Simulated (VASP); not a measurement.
Here is a VASP 6.6.1 calculation.

Contents of INCAR:

```
SYSTEM = MnAs
ALGO     = Normal         ! electronic algorithm
EDIFF    = 1E-6           ! SCF threshold, eV
ENCUT    = 520            ! plane-wave cutoff, eV
GGA      = PS             ! functional
ISIF     = 2              ! what is computed and relaxed
ISMEAR   = 1              ! smearing method
ISPIN    = 2              ! spin polarisation
IVDW     = 13             ! dispersion correction
LASPH    = .TRUE.         ! aspherical terms in the spheres
LCHARG   = .FALSE.        ! write CHGCAR
LMAXMIX  = 4              ! l up to which the mixer works
LORBIT   = 11             ! projections on sites
LREAL    = .FALSE.        ! projectors in reciprocal space
LWAVE    = .FALSE.        ! write WAVECAR
MAGMOM   = 5.2 5.2 0 0    ! initial moments
NBANDS   = 30             ! bands
NELM     = 150            ! most SCF steps
PREC     = Accurate       ! precision mode
SIGMA    = 0.1            ! smearing width, eV
```

Contents of KPOINTS:

```
k-points
0
G
  5 5 3
  0 0 0
```

Contents of POSCAR:

```
MnAs
1.0
    3.7074000000      0.0205000000      0.0127000000
   -1.8359500000      3.2344300000      0.0259500000
    0.0194900000      0.0572100000      5.7507000000
Mn As
2 2
Direct
    0.0035600000      0.9985200000      0.9926700000
    0.9923500000      0.9978400000      0.5027600000
    0.3299300000      0.6605100000      0.2478400000
    0.6738469680      0.3314652693      0.7510645607
```

Potentials or basis: VASP PAW PBE potentials, release 64 (Mn_pv, As).

Command:

```bash
$ cat potpaw_PBE.64/Mn_pv/POTCAR potpaw_PBE.64/As/POTCAR > POTCAR
$ mpirun -np 1 vasp_std > vasp.out
```

(1) Predict the site moments.

(2) Estimate the pressure.

(3) Predict the net moment.

Results:

(1) Mn +3.31, +3.34; As -0.10 μB.

(2) -10.0 GPa.

(3) 6.66 μB per cell.

Caveat: the k points lie up to 0.39 Å⁻¹ apart; the PAW data sets were made with another functional, which shifts forces and pressure a little; the run started ferromagnetic, and an antiferromagnetic order may lie lower in energy.

The PBEsol+D4 single point behind this (4 atoms in its input) took 80 s on one MPI rank of Intel Xeon 6975P-C (Granite Rapids). The host was shared with other jobs.
